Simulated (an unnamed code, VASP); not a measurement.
**CdS: VASP beside the unnamed code**

The input INCAR:

```
SYSTEM = CdS
  PREC = Accurate
  ENCUT = 630
  EDIFF = 1E-7
  ISMEAR = 0
  SIGMA = 0.1
  LREAL = .FALSE.
  LASPH = .TRUE.
  NELM = 120
  ALGO = Normal
  ISIF = 3
  LWAVE = .FALSE.
  LCHARG = .FALSE.
  GGA = PE
  IBRION = 2
  NSW = 90
  EDIFFG = -0.04
  GGA_COMPAT = .FALSE.
  NELMIN = 4
```

The input KPOINTS:

```
regular mesh
0
G
  6 6 6
  0 0 0
```

The input POSCAR:

```
CdS
1.0
   -1.8496469400      2.0764155000      3.4140901000
    1.8496469400     -2.0764155000      3.4140901000
    1.8496469400      2.0764155000     -3.4140901000
Cd S
1 1
Direct
    0.0000000000      0.0000000000      0.0000000000
    0.5000000000      0.0000000000      0.5000000000
```

Input for the unnamed code:

```yaml
crystal:
  lattice:
    - [-1.84964694, 2.0764155, 3.4140901]
    - [1.84964694, -2.0764155, 3.4140901]
    - [1.84964694, 2.0764155, -3.4140901]
  atoms:
    - { symbol: Cd, position: [0.0, 0.0, 0.0] }
    - { symbol: S, position: [0.5, 0.0, 0.5] }
basis:
  ecutwfc: 420
kpoints:
  mp_grid: { grid: [6, 6, 6] }
hamiltonian:
  xc: pbe
scf:
  occupations: { method: gaussian, width: 0.1 }
  lower_state_search: "off"
output:
  forces: true
  stress: true
  eigenvalues: true
relax:
  adjacent_minimum: "off"
  f_tol: 0.04
  max_steps: 70
  cell: { stress_tol: 0.4 }
```

Alike in both runs: task relaxation of cell and atoms; functional PBE; k mesh 6 × 6 × 6; occupations gaussian, width 0.1 eV; no spin polarisation.

|  | VASP | unnamed code |
| --- | --- | --- |
| version | VASP 6.6.1 | unnamed code |
| potentials or method | VASP PAW PBE potentials, release 64 (Cd_sv_GW, S), cutoff 630 eV | scalar-relativistic, plane waves, PAW |
| valence electrons in the cell | 26 | 26 |

VASP gave:

* gap on the k mesh at the Fermi level, each at its own relaxed structure (eV): 0.17
* relaxed volume (Å³/atom): 20.59
* relaxed length of the cell vector where the two differ most in proportion (Å): 3.868

Estimate the unnamed code's values.

gap on the k mesh at the Fermi level, each at its own relaxed structure (eV): 0.24; relaxed volume (Å³/atom): 20.73; relaxed length of the cell vector where the two differ most in proportion (Å): 3.883.

Noted on VASP's run: the volume moved by over 15 %.

Time and hardware:

- unnamed code: 26 s of wall time on 1 thread of an Intel Xeon Platinum 8488C (Sapphire Rapids), started by `dft run input.yaml --threads 1 --pin off --max-ram 2560MiB --backend cpu --events-out ev --progress --plain --runs-dir out`.

Each run was timed once on a shared host, so it is rough. The unnamed code's time covers its whole relaxation, of 17 steps. The unnamed code was a development build. These times show the scale of the cost.
